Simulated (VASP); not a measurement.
# TePtS in VASP: single point with PBE

Aim: the single point of TePtS with PBE.

Program: VASP 6.6.1. These are calculated values, not measurements. Logs are shortened: lines on timing, memory, paths and dates and some standing lists are left out, and cuts for length are marked.

## Step 1: The cell of the first run

The cell holds a slab with vacuum, 3 atoms: a = 3.774 Å, b = 3.741 Å, c = 30.106 Å, α = 90.00°, β = 90.00°, γ = 119.14°.

## Step 2: Single point, PBE (shear xy strain +2.0%)

Contents of INCAR:

```
  PREC = Accurate
  ENCUT = 520
  EDIFF = 1E-6
  ISMEAR = -1
  SIGMA = 0.02
  LREAL = F
  LASPH = T
  NELM = 100
  ALGO = Normal
  ISIF = 2
  LWAVE = F
  LCHARG = F
  LDIPOL = T
  IDIPOL = 3
  DIPOL = 0.5 0.5 0.299
  GGA = PE
  NBANDS = 18
```

Contents of KPOINTS:

```
regular mesh
0
Gamma
  12 12 1
```

Contents of POSCAR:

```
TePtS
1.0
    3.7733890994      0.0377338910      0.0000000000
   -1.8540160415      3.2489838729      0.0000000000
    0.0000000000      0.0000000000     30.1057745008
Pt S Te
1 1 1
Direct
    0.0008246515      0.0000104889      0.3015233684
    0.3363182764      0.6665981027      0.3415021095
    0.6628570720      0.3333914084      0.2538124361
```

Potentials or basis: VASP PAW PBE potentials, release 64 (Pt, S, Te).

Started as:

```sh
$ cat potpaw_PBE.64/Pt/POTCAR potpaw_PBE.64/S/POTCAR potpaw_PBE.64/Te/POTCAR > POTCAR
$ mpirun -np 1 vasp_std > vasp.out
```

OUTCAR:

```text
PREC = Accurate
   ENCUT = 520
   EDIFF = 1E-6
   ISMEAR = -1
   LREAL = F
   LASPH = T
   NELM = 100
   ISIF = 2
   GGA = PE

 ion  position               nearest neighbor table
   1  0.001  0.000  0.302-   2 2.48   2 2.49   2 2.50   3 2.61   3 2.61   3 2.61
   2  0.336  0.667  0.342-   1 2.48   1 2.49   1 2.50
   3  0.663  0.333  0.254-   1 2.61   1 2.61   1 2.61

  Warning from LATTYP: Monoclinic adjustment (A1->A3, A2->A1, A3->A2)!
  LATTYP: Found a simple monoclinic cell.
 ALAT       =     3.7407581703
 B/A-ratio  =     8.0480408330
 C/A-ratio  =     1.0087735139
 COS(beta)  =    -0.4869160342

  Lattice vectors:

 A1 = (  -1.8540160415,   3.2489838729,   0.0000000000)
 A2 = (   0.0000000000,   0.0000000000,  30.1057745008)
 A3 = (   3.7733890994,   0.0377338910,   0.0000000000)

Analysis of symmetry for initial positions (statically):
=====================================================================
 Subroutine PRICEL returns:
 Original cell was already a primitive cell.

 Routine SETGRP: Setting up the symmetry group for a
 simple monoclinic supercell.

 Subroutine GETGRP returns: Found  1 space group operations
 (whereof  1 operations were pure point group operations)
 out of a pool of  4 trial point group operations.

The static configuration has the point symmetry C_1 .

Analysis of symmetry for dynamics (positions and initial velocities):
=====================================================================
 Subroutine PRICEL returns:
 Original cell was already a primitive cell.

 Routine SETGRP: Setting up the symmetry group for a
 simple monoclinic supercell.

 Subroutine GETGRP returns: Found  1 space group operations
 (whereof  1 operations were pure point group operations)
 out of a pool of  4 trial point group operations.

The dynamic configuration has the point symmetry C_1 .

 Subroutine INISYM returns: Found  1 space group operations
 (whereof  1 operations are pure point group operations),
 and found     1 'primitive' translations

----------------------------------------------------------------------------------------

                                     Primitive cell

  volume of cell :     371.1933

  direct lattice vectors                    reciprocal lattice vectors
     3.773389099  0.037733891  0.000000000     0.263510045  0.150370660  0.000000000
    -1.854016041  3.248983873  0.000000000    -0.003060421  0.306042125  0.000000000
     0.000000000  0.000000000 30.105774501     0.000000000  0.000000000  0.033216219

  length of vectors
     3.773577764  3.740758170 30.105774501     0.303395582  0.306057427  0.033216219

  position of ions in fractional coordinates (direct lattice)
     0.000824651  0.000010489  0.301523368
     0.336318276  0.666598103  0.341502109
     0.662857072  0.333391408  0.253812436

  ion indices of the primitive-cell ions
   primitive index   ion index
                 1           1
                 2           2
                 3           3

----------------------------------------------------------------------------------------

 KPOINTS: regular mesh

Automatic generation of k-mesh.
 Grid dimensions read from file:
 generate k-points for:   12   12    1

 Generating k-lattice:

  Cartesian coordinates                     Fractional coordinates (reciprocal lattice)
     0.021959170  0.012530888  0.000000000     0.083333333  0.000000000  0.000000000
    -0.000255035  0.025503510  0.000000000     0.000000000  0.083333333  0.000000000
     0.000000000  0.000000000  0.033216219     0.000000000  0.000000000  1.000000000

  Length of vectors
     0.025282965  0.025504786  0.033216219

  Shift w.r.t. Gamma in fractional coordinates (k-lattice)
     0.000000000  0.000000000  0.000000000

 Subroutine IBZKPT returns following result:
 ===========================================

 Found     74 irreducible k-points:

 Following reciprocal coordinates:
            Coordinates               Weight
  0.000000  0.000000  0.000000      1.000000
  0.083333  0.000000  0.000000      2.000000
  0.166667 -0.000000  0.000000      2.000000
  0.250000  0.000000  0.000000      2.000000
  0.333333  0.000000  0.000000      2.000000
  0.416667  0.000000  0.000000      2.000000
[... 16 lines left out ...]
  0.250000  0.166667  0.000000      2.000000
  0.333333  0.166667  0.000000      2.000000
 [... further k-points ...]
   k-points           NKPTS =     74   k-points in BZ     NKDIM =     74   number of bands    NBANDS=     18
   number of dos      NEDOS =    301   number of ions     NIONS =      3
   total plane-waves  NPLWV = 175616
   dimension x,y,z NGX =    28 NGY =   28 NGZ =  224
   dimension x,y,z NGXF=    56 NGYF=   56 NGZF=  448
   ions per type =               1   1   1
   NGX,Y,Z   is equivalent  to a cutoff of  12.34, 12.44, 12.37 a.u.
   NGXF,Y,Z  is equivalent  to a cutoff of  24.67, 24.89, 24.74 a.u.
 SYSTEM =  unknown system
   PREC   = accura    normal or accurate (medium, high low for compatibility)
   ISTART =      0    job   : 0-new  1-cont  2-samecut
   ICHARG =      2    charge: 1-file 2-atom 10-const
   ISPIN  =      1    spin polarized calculation?
   LNONCOLLINEAR =      F non collinear calculations
   LSORBIT =      F    spin-orbit coupling
   LASPH  =      T    aspherical Exc in radial PAW
   ENCUT  =  520.0 eV  38.22 Ry    6.18 a.u.   7.02  6.96 55.98*2*pi/ulx,y,z
   NELM   =    100;   NELMIN=  2; NELMDL= -5     # of ELM steps
   EDIFF  = 0.1E-05   stopping-criterion for ELM
   LREAL  =      F    real-space projection
[... 7 lines left out ...]
   TEBEG  =    0.0;   TEEND  =   0.0 temperature during run
   PSTRESS=    0.0 pullay stress
   NELECT =      22.0000    total number of electrons
   NUPDOWN=      -1.0000    fix difference up-down
   EMIN   =  10.00;   EMAX   =-10.00  energy-range for DOS
   EFERMI =   0.00;   METHOD = LEGACY
   ISMEAR =    -1;   SIGMA  =   0.02  broadening in eV -4-tet -1-fermi 0-gaus
   EFERMI_NEDOS =   21; number of points for ismear=-14 and -15
   IALGO  =     38    algorithm
   IMIX   =      4    mixing-type and parameters
     AMIX     =   0.40;   BMIX     =  1.00
     AMIX_MAG =   1.60;   BMIX_MAG =  1.00
  volume/ion in A,a.u.               =     123.73       834.98
  Fermi-wavevector in a.u.,A,eV,Ry     =   0.638287  1.206187  5.543145  0.407410
  Thomas-Fermi vector in A             =   1.703577
   LORBIT       =      0    0 simple, 1 ext, 2 COOP (PROOUT), +10 PAW based schemes
   GGA     = PE    functional components
   LHFCALC =     F    Hartree Fock is set to
   AEXX    =    0.0000 exact exchange contribution
   IVDW    =     0    specifies the selected vdW correction
   LEPSILON=     F    determine dielectric tensor
   LRPA    =     F    only Hartree local field effects (RPA)
 non-spin polarized calculation
  energy-cutoff  :      520.00
  volume of cell :      371.19
 maximum number of plane-waves:     10040
   NGX = 15   NGY = 13   NGZ =111

 number of electron      21.9999998 magnetization

 dipolmoment           0.000000      0.000000      0.101616 electrons x Angstroem

 Free energy of the ion-electron system (eV)
  ---------------------------------------------------
  ext. energy  EPLUGINS =         0.00000000
  ---------------------------------------------------
  free energy    TOTEN  =       -14.18850670 eV

  energy without entropy =      -14.18850670  energy(sigma->0) =      -14.18850670

 E-fermi :  -2.8570     XC(G=0):  -2.2828

 val. band max:       -3.3077709081   @ k =   0.0000   0.0000   0.0000
 cond. band min:      -2.4093413385   @ k =   0.3333   0.3333   0.0000
 fundamental gap:      0.8984295697
 Fermi energy:        -2.8569601140

 k-point     1 :       0.0000    0.0000    0.0000
  band No.  band energies     occupation
      1     -16.7666      2.00000
      2     -14.7164      2.00000
      3      -8.5576      2.00000
      4      -8.5145      2.00000
      5      -8.4537      2.00000
      6      -6.4659      2.00000
[... 10 lines left out ...]
     17       2.2613      0.00000
     18       2.5765      0.00000

 k-point     2 :       0.0833    0.0000    0.0000
  band No.  band energies     occupation
      1     -16.6910      2.00000
      2     -14.7154      2.00000
      3      -8.6130      2.00000
      4      -8.4720      2.00000
      5      -8.3343      2.00000
      6      -6.5510      2.00000
[... 10 lines left out ...]
     17       2.4878      0.00000
     18       2.7015      0.00000

 k-point     3 :       0.1667   -0.0000    0.0000
  band No.  band energies     occupation
      1     -16.4745      2.00000
      2     -14.7108      2.00000
      3      -8.6385      2.00000
      4      -8.3548      2.00000
      5      -8.1157      2.00000
      6      -6.8611      2.00000
[... 10 lines left out ...]
     17       2.7222      0.00000
     18       2.8678      0.00000

 k-point     4 :       0.2500    0.0000    0.0000
  band No.  band energies     occupation
      1     -16.1533      2.00000
      2     -14.6955      2.00000
      3      -8.6063      2.00000
      4      -8.2084      2.00000
      5      -7.9477      2.00000
      6      -7.3297      2.00000
[... 10 lines left out ...]
     17       3.1420      0.00000
     18       3.2719      0.00000

 k-point     5 :       0.3333    0.0000    0.0000
  band No.  band energies     occupation
      1     -15.8035      2.00000
      2     -14.6503      2.00000
      3      -8.8165      2.00000
      4      -8.1013      2.00000
      5      -8.0604      2.00000
      6      -7.2477      2.00000
[... 10 lines left out ...]
     17       3.2268      0.00000
     18       3.8612      0.00000

 k-point     6 :       0.4167    0.0000    0.0000
  band No.  band energies     occupation
      1     -15.5431      2.00000
      2     -14.5630      2.00000
      3      -9.3631      2.00000
      4      -8.0551      2.00000
      5      -7.8117      2.00000
      6      -7.0364      2.00000
[... 10 lines left out ...]
     17       4.0156      0.00000
     18       4.4199      0.00000

 k-point     7 :       0.5000    0.0000    0.0000
  band No.  band energies     occupation
      1     -15.4538      2.00000
      2     -14.5065      2.00000
      3      -9.6072      2.00000
      4      -8.0472      2.00000
      5      -7.5847      2.00000
      6      -7.0344      2.00000
[... 10 lines left out ...]
     17       4.1139      0.00000
     18       4.8447      0.00000

 k-point     8 :       0.0000    0.0833    0.0000
  band No.  band energies     occupation
      1     -16.6894      2.00000
      2     -14.7146      2.00000
      3      -8.6023      2.00000
      4      -8.4903      2.00000
      5      -8.3280      2.00000
      6      -6.5356      2.00000
[... 10 lines left out ...]
     17       2.4890      0.00000
     18       2.7002      0.00000
[... 229 lines left out ...]
     17       2.4913      0.00000
     18       2.7001      0.00000

 k-point    20 :       0.0000    0.1667    0.0000
  band No.  band energies     occupation
      1     -16.4683      2.00000
      2     -14.7076      2.00000
      3      -8.6317      2.00000
      4      -8.3735      2.00000
      5      -8.1059      2.00000
      6      -6.8326      2.00000
[... 10 lines left out ...]
     17       2.7213      0.00000
     18       2.8738      0.00000

 k-point    21 :       0.0833    0.1667    0.0000
  band No.  band energies     occupation
      1     -16.2722      2.00000
      2     -14.6987      2.00000
      3      -8.5955      2.00000
      4      -8.2941      2.00000
      5      -7.9590      2.00000
      6      -7.0361      2.00000
[... 10 lines left out ...]
     17       2.9891      0.00000
     18       3.1166      0.00000

 k-point    22 :       0.1667    0.1667    0.0000
  band No.  band energies     occupation
      1     -15.9855      2.00000
      2     -14.6705      2.00000
      3      -8.4976      2.00000
      4      -8.2838      2.00000
      5      -7.8326      2.00000
      6      -7.2752      2.00000
[... 10 lines left out ...]
     17       3.3086      0.00000
     18       3.5050      0.00000

 k-point    23 :       0.2500    0.1667    0.0000
  band No.  band energies     occupation
      1     -15.6859      2.00000
      2     -14.6006      2.00000
      3      -8.6625      2.00000
      4      -8.2936      2.00000
      5      -7.7973      2.00000
      6      -7.3613      2.00000
[... 10 lines left out ...]
     17       3.7002      0.00000
     18       4.1399      0.00000

 k-point    24 :       0.3333    0.1667    0.0000
  band No.  band energies     occupation
      1     -15.4757      2.00000
      2     -14.4868      2.00000
      3      -9.1336      2.00000
      4      -8.2299      2.00000
      5      -7.6649      2.00000
      6      -7.2020      2.00000
[... 10 lines left out ...]
     17       4.2566      0.00000
     18       4.3934      0.00000

 [... further k-points ...]

------------------------ aborting loop because EDIFF is reached ----------------------------------------

 vacuum level on the upper side and lower side of the slab       (xc-potential included)         0.725        -0.739

  FORCE on cell =-STRESS in cart. coord.  units (eV):
  Direction    XX          YY          ZZ          XY          YZ          ZX
  --------------------------------------------------------------------------------------
  -------------------------------------------------------------------------------------
  Total        0.8767060      0.8771277      0.3136152     -0.3748130      0.0000664      0.0172699
  in kB        3.7841153      3.7859356      1.3536536     -1.6178010      0.0002864      0.0745421
  external PRESSURE =       2.9745682 kB  Pullay stress =       0.0000000 kB

 VOLUME and BASIS-vectors are now :
 -----------------------------------------------------------------------------
  energy-cutoff  :      520.00
  volume of cell :      371.19
      direct lattice vectors                 reciprocal lattice vectors
     3.773389099  0.037733891  0.000000000     0.263510045  0.150370660  0.000000000
    -1.854016041  3.248983873  0.000000000    -0.003060421  0.306042125  0.000000000
     0.000000000  0.000000000 30.105774501     0.000000000  0.000000000  0.033216219

 POSITION                                       TOTAL-FORCE (eV/Angst)
 -----------------------------------------------------------------------------------
      0.00309      0.00007      9.07759         0.000875     -0.000065      0.203648
      0.03318      2.17846     10.28119         0.006092      0.000121      0.015291
      1.88310      1.10820      7.64122        -0.006967     -0.000056     -0.218939
 -----------------------------------------------------------------------------------
    total drift:                                0.000003     -0.000266     -0.000037

  FREE ENERGIE OF THE ION-ELECTRON SYSTEM (eV)
  ---------------------------------------------------
  free  energy   TOTEN  =       -14.1885066974 eV

  energy  without entropy=      -14.1885066974  energy(sigma->0) =      -14.18850670

 vacuum level on the upper side and lower side of the slab         2.928         1.439
```

It took 11 min on 1 thread of Intel Xeon Platinum 8375C at 2.90GHz (Ice Lake), shared host; peak memory 0.85 GiB.

What came out:

| Property | Result |
| --- | --- |
| Free energy | -14.1885 eV |
| Largest force | 0.219 eV/Å |
| Band gap on the k mesh | 0.90 eV, indirect (least direct gap 1.36 eV) |

Forces on the atoms (eV/Å):
```
Pt   0.001  0.000  0.204
S    0.006  0.000  0.015
Te  -0.007  0.000 -0.219
```

Caveat: the cell differs from its parent crystal (shear xy strain +2.0%); spin-orbit coupling is left out, which moves the levels of the heavy elements.
